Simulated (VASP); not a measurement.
**As: single point with PBE-based screened hybrid with 25 % exact exchange**

Crystal: As.

```xyz
2
Lattice="1.8808 1.0859 3.5141 -1.8808 1.0859 3.5141 0.0000 -2.1718 3.5141" Properties=species:S:1:pos:R:3 pbc="T T T"
As    0.0000    0.0000    2.3825
As    0.0000    0.0000    8.1597
```

```yaml
Program: VASP 6.6.1
Task: single point
Functional: PBE-based screened hybrid with 25 % exact exchange
Potentials_or_basis: VASP PAW PBE potentials, release 64 (As)
Cutoff: 520 eV
k_mesh: 5 × 5 × 5
Occupations: fermi-dirac, width 0.05 eV
Spin: no spin polarisation
Dipole_correction: no
Grid_for_exact_exchange_PRECFOCK: Normal
Share_of_exact_exchange: 0.25
Further_INCAR_settings: ALGO = Normal; EDIFF = 1e-06; NBANDS = 12
Screening_parameter: 0.3 1/Å
```

| Item | Value |
| --- | --- |
| Pressure | 0.6 GPa |

Stress tensor (GPa, compression positive):
```
 1.00  0.00  0.00
 0.00  1.00  0.00
 0.00  0.00 -0.13
```

Levels at points of the mesh, in eV from the Fermi level:
```
           k point  band 2  band 3  band 4  band 5  band 6  band 7  band 8  band 9
(0.00, 0.00, 0.00)   -6.47   -3.04   -2.57   -2.57    1.64    3.05    3.05    7.09
```

It took 19 min on 1 thread of Intel(R) Xeon(R) Platinum 8259CL CPU @ 2.50GHz (Skylake/Cascade Lake) (shared host), peak memory 0.28 GiB.

Caveat: the PAW data sets were made with another functional, which shifts forces and pressure a little.
